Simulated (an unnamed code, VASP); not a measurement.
## One calculation of Na3Sc, two programs

The input INCAR:

```
SYSTEM = Na3Sc
ALGO = Fast
EDIFF = 1E-6
EDIFFG = -0.01
ENCUT = 600
GGA = PE
IBRION = 2
ISIF = 3
ISMEAR = 0
LASPH = .TRUE.
LCHARG = .FALSE.
LREAL = .FALSE.
LWAVE = .FALSE.
NELM = 60
NSW = 100
PREC = Accurate
SIGMA = 0.1
```

KPOINTS

```
k-points
0
G
  10 10 10
  0 0 0
```

The input POSCAR:

```
Na3Sc
1.0
    5.0283895670      0.0000000000      0.0000000000
    0.0000000000      5.0283895670      0.0000000000
    0.0000000000      0.0000000000      5.0283895670
Na Sc
3 1
Direct
    0.0000000000      0.5000000000      0.5000000000
    0.5000000000      0.0000000000      0.5000000000
    0.5000000000      0.5000000000      0.0000000000
    0.0000000000      0.0000000000      0.0000000000
```

Input for the unnamed code:

```yaml
crystal:
  lattice:
    - [5.028389567, 0.0, 0.0]
    - [0.0, 5.028389567, 0.0]
    - [0.0, 0.0, 5.028389567]
  atoms:
    - { symbol: Na, position: [0.0, 0.5, 0.5] }
    - { symbol: Na, position: [0.5, 0.0, 0.5] }
    - { symbol: Na, position: [0.5, 0.5, 0.0] }
    - { symbol: Sc, position: [0.0, 0.0, 0.0] }
basis:
  ecutwfc: 420
kpoints:
  mp_grid: { grid: [10, 10, 10] }
hamiltonian:
  xc: pbe
scf:
  occupations: { method: gaussian, width: 0.1 }
output:
  forces: true
  stress: true
  eigenvalues: true
relax:
  adjacent_minimum: "off"
  f_tol: 0.01
  max_steps: 80
  cell: { stress_tol: 0.05 }
```

Alike in both runs: task relaxation of cell and atoms; functional PBE; k mesh 10 × 10 × 10; occupations gaussian, width 0.1 eV; no spin polarisation.

|  | VASP | unnamed code |
| --- | --- | --- |
| version | VASP 6.6.1 | unnamed code |
| potentials or method | VASP PAW PBE potentials, release 64 (Na_pv, Sc_sv) | scalar-relativistic, plane waves, PAW |
| plane-wave cutoff (eV) | 600 | 420 |
| valence electrons in the cell | 32 | 38 |

```csv
,VASP,unnamed code,unnamed code less VASP
"gap on the k mesh at the Fermi level, each at its own relaxed structure (eV)",none,none,-
relaxed volume (Å³/atom),31.79,31.79,0.000
relaxed length of the cell vector where the two differ most in proportion (Å),5.028,5.028,0.0000
```

A gap of «none» marks a metal or a gap that the smearing closes. VASP's potentials hold 32 valence electrons a cell and the unnamed code's 38, so a difference there can come from the potentials and not from the codes.

Noted on VASP's run: the relaxation stopped at its first step, so nothing moved.

Cost of the runs:

|  | unnamed code | VASP |
| --- | --- | --- |
| wall time | 8.3 s | not given |
| run on | 1 thread | 1 core |
| processor | Intel Xeon 6975P-C (Granite Rapids) | virtual AMD Turin |
| launch command | `dft run input.yaml --threads 1 --pin off --max-ram 2560MiB --backend cpu --events-out ev --progress --plain --runs-dir out` | `mpirun -np 1 vasp_std > vasp.out` |

Each time is that of a single run on a host shared with other jobs, which can slow it. The unnamed code's time covers its whole relaxation, of 2 steps. The unnamed code was a development build. These times show the scale of the cost.
